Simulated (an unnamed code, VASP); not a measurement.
Te2Mo in VASP and in the unnamed code

```xyz
3
Lattice="3.5614 0.0000 0.0000 -1.7807 3.0842 0.0000 0.0000 0.0000 31.5342" Properties=species:S:1:pos:R:3 pbc="T T T"
Mo    0.0000    2.0562    9.0000
Te    1.7807    1.0281   10.7890
Te    1.7807    1.0281    7.2110
```

Alike in both runs: task single point; functional PBE; k mesh 12 × 12 × 1; occupations fermi-dirac, width 0.02 eV; no spin polarisation.

|  | VASP | unnamed code |
| --- | --- | --- |
| version | VASP 6.6.1 | unnamed code |
| potentials or method | VASP PAW PBE potentials, release 64 (Mo_sv, Te) | plane waves, PAW |
| plane-wave cutoff (eV) | 520 | 420 |
| valence electrons in the cell | 26 | 46 |

The unnamed code gave:

| Property | Result |
| --- | --- |
| gap on the k mesh at the Fermi level (eV) | 1.05 |
| rms of the force components (eV/Å) | 0.106 |

Q: Which values does VASP return?

A: gap on the k mesh at the Fermi level (eV): 1.05; rms of the force components (eV/Å): 0.113.

Atom by atom the forces differ by 0.007 eV/Å (rms over components). VASP's potentials hold 26 valence electrons a cell and the unnamed code's 46, so a difference there can come from the potentials and not from the codes.

Spin-orbit coupling is off throughout.

Cost of the runs:

|  | VASP | unnamed code |
| --- | --- | --- |
| wall time | not given | 5.1 s |
| run on | 1 core | 4 threads |
| processor | Intel Xeon 6975P-C (Granite Rapids) | Arm Neoverse V2 |
| launch command | `mpirun -np 1 vasp_std > vasp.out` | `dft run input.yaml --threads 4 --pin off --max-ram 5529MiB --backend cpu --events-out ev --progress --plain --runs-dir out` |

Each run was timed once on a host shared with other jobs, which can slow it. A time includes anything else that the run computed. The unnamed code was a development build.
